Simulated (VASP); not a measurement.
A run of VASP 6.6.1:

File INCAR:

```
SYSTEM = Pb
ALGO = Normal ; EDIFF = 1E-8
ENCUT = 400 ; GGA = PE
GGA_COMPAT = .False. ; ISIF = 2
ISMEAR = -1 ; LASPH = .True.
LCHARG = .False. ; LEFG = .True.
LREAL = .False. ; LWAVE = .False.
NBANDS = 21 ; NELM = 120
PREC = Accurate ; SIGMA = 0.05
```

The input KPOINTS:

```
k-points
0
Gamma
  9 9 9
  0 0 0
```

File POSCAR:

```
Pb
1.0
    0.0000000000      3.5278039657      3.5278039657
    3.5278039657      0.0000000000      3.5278039657
    3.5278039657      3.5278039657      0.0000000000
Pb
2
Direct
    0.0000000000      0.0000000000      0.0000000000
    0.2500000000      0.2500000000      0.2500000000
```

Potentials or basis: VASP PAW PBE potentials, release 64 (Pb_d).

Launch:

```sh
$ cat potpaw_PBE.64/Pb_d/POTCAR > POTCAR
$ mpirun -np 1 vasp_std > vasp.out
```

Hardware: 1 thread of Intel(R) Xeon(R) Processor (Emerald Rapids), on a shared host.

How long does it take, and how much memory?

Run time: 54 s on 1 thread of Intel(R) Xeon(R) Processor (Emerald Rapids), on a shared host, peak memory 0.21 GiB. Counts: scf iterations 15, k points 35.
